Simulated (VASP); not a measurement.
Set up this calculation in VASP 6.6.1, as the native input.

| Item | Value |
| --- | --- |
| Task | single point |
| Functional | PBE |
| Potentials or basis | VASP PAW PBE potentials, release 64 (Hf_pv, Pd, Se, Br, O) |
| Cutoff | 520 eV |
| k mesh | 5 × 5 × 4 |
| Occupations | fermi-dirac, width 0.05 eV |
| Spin | no spin polarisation |
| Dipole correction | no |
| Further INCAR settings | ALGO = Normal; EDIFF = 1e-06; NBANDS = 53 |

The structure of Hf2Pd2Se2Br2O3 lies in POSCAR:

```
Hf2Pd2Se2Br2O3
1.0
    5.7607000000      0.0000000000      0.0000000000
   -0.5224700000      5.8472000000      0.0000000000
   -1.4884500000     -0.8866300000      6.6503700000
Hf Pd Se Br O
2 2 2 2 3
Direct
    0.7454000000      0.3960200000      0.3498900000
    0.2876300000      0.4532200000      0.5940100000
    0.9085400000      0.1329400000      0.8484900000
    0.2524900000      0.9032300000      0.3587400000
    0.6346900000      0.4035500000      0.9371600000
    0.6259700000      0.7817400000      0.5302300000
    0.8527300000      0.9908900000      0.1535500000
    0.2252600000      0.8208400000      0.8622300000
    0.9604000000      0.2892500000      0.5902600000
    0.4323300000      0.2452400000      0.4086400000
    0.0745700000      0.5830800000      0.3668200000
```

The input as run:

INCAR

```
SYSTEM = Hf2Pd2Se2Br2O3
PREC = Accurate ; ENCUT = 520
EDIFF = 1E-6 ; ISMEAR = -1
SIGMA = 0.05 ; LREAL = .False.
LASPH = .True. ; NELM = 60
ALGO = Normal ; ISIF = 2
LWAVE = .False. ; LCHARG = .False.
GGA = PE ; NBANDS = 53
```

KPOINTS

```
regular mesh
0
Gamma
  5 5 4
  0 0 0
```

Potentials or basis: VASP PAW PBE potentials, release 64 (Hf_pv, Pd, Se, Br, O).

Run with:

```console
$ cat potpaw_PBE.64/Hf_pv/POTCAR potpaw_PBE.64/Pd/POTCAR potpaw_PBE.64/Se/POTCAR potpaw_PBE.64/Br/POTCAR potpaw_PBE.64/O/POTCAR > POTCAR
$ mpirun -np 1 vasp_std > vasp.out
```

It gave:

The pressure is -0.6 GPa and the largest force is 0.187 eV/Å. The band gap on the k mesh is 0.20 eV (least direct gap 0.46 eV).

Caveat: spin-orbit coupling is left out, which moves the levels of the heavy elements.

It took 15 min on 1 thread of Intel Xeon 8481C (shared host), peak memory 0.75 GiB.
